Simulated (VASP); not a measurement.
CsI: single point with PBE

CsI:

```
Cs I
1.0
     4.56670    0.00000    0.00000
     0.00000    4.56670    0.00000
     0.00000    0.00000    4.22420
Cs I
1 1
Cartesian
  0.0000 0.0000 0.0000
  2.2833 2.2833 2.1121
```

This cell differs from its parent crystal: strain -0.0750 x Voigt [0, 0, 1, 0, 0, 0].

* Program: VASP 6.6.1
* Task: single point
* Functional: PBE
* Potentials or basis: VASP PAW PBE potentials, release 64 (Cs_sv, I)
* Cutoff: 500 eV
* k mesh: 6 × 6 × 6
* Occupations: gaussian, width 0.05 eV
* Spin: no spin polarisation

The pressure is 2.1 GPa. The band gap on the k mesh is 3.65 eV (least direct gap 3.71 eV).

Stress tensor (GPa, compression positive):
```
1.56 0.00 0.00
0.00 1.56 0.00
0.00 0.00 3.16
```

Levels at points of the mesh, in eV from the valence-band top:
```tsv
k point	band 6	band 7	band 8	band 9	band 10	band 11
(0.00, 0.00, 0.00)	-0.47	-0.47	-0.07	3.65	3.66	4.08
(0.50, 0.00, 0.00)	-2.02	-0.77	-0.23	4.77	6.32	6.65
(0.50, 0.50, 0.00)	-1.15	-1.15	0.00	3.87	5.05	6.32
(0.00, 0.00, 0.50)	-2.10	-0.65	-0.65	5.00	6.44	6.66
(0.50, 0.00, 0.50)	-1.35	-1.11	-0.38	3.98	4.47	5.48
(0.50, 0.50, 0.50)	-1.90	-1.73	-1.73	6.98	6.98	7.47
```

It took 31 s on 1 thread of Intel(R) Xeon(R) Platinum 8375C CPU @ 2.90GHz (Ice Lake), on a shared host, peak memory 0.21 GiB.

Caveat: the cell differs from its parent crystal (strain -0.0750 x Voigt [0, 0, 1, 0, 0, 0]); spin-orbit coupling is left out, which moves the levels of the heavy elements. A k mesh can miss the band edges.
